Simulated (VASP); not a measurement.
Input of a VASP 6.6.1 run:

File INCAR:

```
SYSTEM = BN
PREC = Accurate ; ENCUT = 700
EDIFF = 1E-6 ; ISMEAR = 0
SIGMA = 0.01 ; LREAL = Auto
LASPH = .True. ; NELM = 120
ALGO = Normal ; ISIF = 2
LWAVE = .False. ; LCHARG = .False.
GGA = PE ; NBANDS = 96
GGA_COMPAT = .False. ; ISYM = -1
```

KPOINTS

```
explicit points
1
Reciprocal
  0.25000000   0.25000000   0.25000000 1
```

The input POSCAR:

```
BN
1.0
    7.4650312809      0.0000000000      0.0000000000
   -3.7325156404      6.4649067293      0.0000000000
    0.0000000000      0.0000000000      6.4954828800
B N
18 18
Direct
    0.1111968464      0.2221364869      0.2500000000
    0.2221364869      0.1111968464      0.7500000000
    0.1111968464      0.5554698202      0.2500000000
    0.2221364869      0.4445301798      0.7500000000
    0.1111968464      0.8888031536      0.2500000000
    0.2221364869      0.7778635131      0.7500000000
    0.4445301798      0.2221364869      0.2500000000
    0.5554698202      0.1111968464      0.7500000000
    0.4445301798      0.5554698202      0.2500000000
    0.5554698202      0.4445301798      0.7500000000
    0.4445301798      0.8888031536      0.2500000000
    0.5554698202      0.7778635131      0.7500000000
    0.7778635131      0.2221364869      0.2500000000
    0.8888031536      0.1111968464      0.7500000000
    0.7778635131      0.5554698202      0.2500000000
    0.8888031536      0.4445301798      0.7500000000
    0.7778635131      0.8888031536      0.2500000000
    0.8888031536      0.7778635131      0.7500000000
    0.1114069253      0.2219264080      0.7500000000
    0.2219264080      0.1114069253      0.2500000000
    0.1114069253      0.5552597414      0.7500000000
    0.2219264080      0.4447402586      0.2500000000
    0.1114069253      0.8885930747      0.7500000000
    0.2219264080      0.7780735920      0.2500000000
    0.4447402586      0.2219264080      0.7500000000
    0.5552597414      0.1114069253      0.2500000000
    0.4447402586      0.5552597414      0.7500000000
    0.5552597414      0.4447402586      0.2500000000
    0.4447402586      0.8885930747      0.7500000000
    0.5552597414      0.7780735920      0.2500000000
    0.7780735920      0.2219264080      0.7500000000
    0.8885930747      0.1114069253      0.2500000000
    0.7780735920      0.5552597414      0.7500000000
    0.8885930747      0.4447402586      0.2500000000
    0.7780735920      0.8885930747      0.7500000000
    0.8885930747      0.7780735920      0.2500000000
```

Potentials or basis: VASP PAW PBE potentials, release 64 (B, N).

The run is started by

```console
$ cat potpaw_PBE.64/B/POTCAR potpaw_PBE.64/N/POTCAR > POTCAR
$ mpirun -np 1 vasp_std > vasp.out
```

(1) Predict the band gap on the k mesh.

(2) Predict the pressure.

(3) Predict the largest force.

## Answers

(1) 4.80 eV.

(2) 8.6 GPa.

(3) 0.004 eV/Å.

Caveat: the stress differs along the axes, from 4 to 11 GPa; a shifted mesh leaves out Γ, where band edges can lie; this functional lacks dispersion, which binds layers or chains, so the pressure and a relaxed spacing across them are unreliable.

Timing: the PBE single point behind this (36 atoms in its input) took 2.6 min of wall time on one MPI rank of Intel Xeon 8259CL. The host was shared, so the time is rough.
